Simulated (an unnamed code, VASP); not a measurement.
# HfH3: VASP beside the unnamed code

INCAR

```
PREC = Accurate
ENCUT = 600
EDIFF = 1E-6
ISMEAR = 0
SIGMA = 0.1
LREAL = False
LASPH = True
NELM = 100
ALGO = Normal
ISIF = 3
LWAVE = False
LCHARG = False
GGA = PE
IBRION = 2
NSW = 100
EDIFFG = -0.01
```

KPOINTS

```
Automatic mesh
0
Gamma
  12 12 14
```

The input POSCAR:

```
HfH3
1.0
    5.3663371471      0.0000000000      0.0000000000
   -2.6831685735      4.6473842946      0.0000000000
    0.0000000000      0.0000000000      2.7532825768
Hf H
2 6
Direct
    0.6666666667      0.3333333333      0.0000000000
    0.3333333333      0.6666666667      0.0000000000
    0.6686574340      0.6686574340      0.5000000000
    0.3313425660      0.0000000000      0.5000000000
    0.0000000000      0.3313425660      0.5000000000
    0.0000000000      0.6686574340      0.5000000000
    0.6686574340      0.0000000000      0.5000000000
    0.3313425660      0.3313425660      0.5000000000
```

Input for the unnamed code:

```yaml
crystal:
  lattice:
    - [5.3663371471, 0.0, 0.0]
    - [-2.6831685735, 4.6473842946, 0.0]
    - [0.0, 0.0, 2.7532825768]
  atoms:
    - { symbol: Hf, position: [0.6666666667, 0.3333333333, 0.0] }
    - { symbol: Hf, position: [0.3333333333, 0.6666666667, 0.0] }
    - { symbol: H, position: [0.668657434, 0.668657434, 0.5] }
    - { symbol: H, position: [0.331342566, 0.0, 0.5] }
    - { symbol: H, position: [0.0, 0.331342566, 0.5] }
    - { symbol: H, position: [0.0, 0.668657434, 0.5] }
    - { symbol: H, position: [0.668657434, 0.0, 0.5] }
    - { symbol: H, position: [0.331342566, 0.331342566, 0.5] }
basis:
  ecutwfc: 420
kpoints:
  mp_grid: { grid: [12, 12, 14] }
hamiltonian:
  xc: pbe
scf:
  occupations: { method: gaussian, width: 0.1 }
output:
  forces: true
  stress: true
  eigenvalues: true
relax:
  adjacent_minimum: "off"
  f_tol: 0.01
  max_steps: 80
  cell: { stress_tol: 0.05 }
```

Change from the starting cell: ordered vacancies on the cation sites of aluminium diboride (P6/mmm, No. 191).

Alike in both runs: task relaxation of cell and atoms; functional PBE; k mesh 12 × 12 × 14; occupations gaussian, width 0.1 eV; no spin polarisation.

|  | VASP | unnamed code |
| --- | --- | --- |
| version | VASP 6.6.1 | unnamed code |
| potentials or method | VASP PAW PBE potentials, release 64 (Hf_pv, H), cutoff 600 eV | scalar-relativistic, plane waves, PAW |
| valence electrons in the cell | 26 | 58 |

```tsv
	VASP	unnamed code	unnamed code less VASP
gap on the k mesh at the Fermi level, each at its own relaxed structure (eV)	none	none	-
relaxed volume (Å³/atom)	8.45	8.50	+0.049
relaxed length of the cell vector where the two differ most in proportion (Å)	2.743	2.750	+0.0065
```

A gap of «none» marks a metal or a gap that the smearing closes. VASP's potentials hold 26 valence electrons a cell and the unnamed code's 58, so a difference there can come from the potentials and not from the codes.

Neither program's run includes spin-orbit coupling.

How long it took:

|  | VASP | unnamed code |
| --- | --- | --- |
| wall time | not given | 101 s |
| run on | 1 core | 1 thread |
| processor | Intel Xeon Platinum 8559C (Emerald Rapids) | Intel Xeon Platinum 8375C (Ice Lake) |
| launch command | `mpirun -np 1 vasp_std > vasp.out` | `dft run input.yaml --threads 1 --pin off --max-ram 2048MiB --backend cpu --events-out ev --progress --plain --runs-dir out` |

Each time is that of a single run on a shared host, so it is rough. The unnamed code's time covers its whole relaxation, of 4 steps. The unnamed code was a development build.
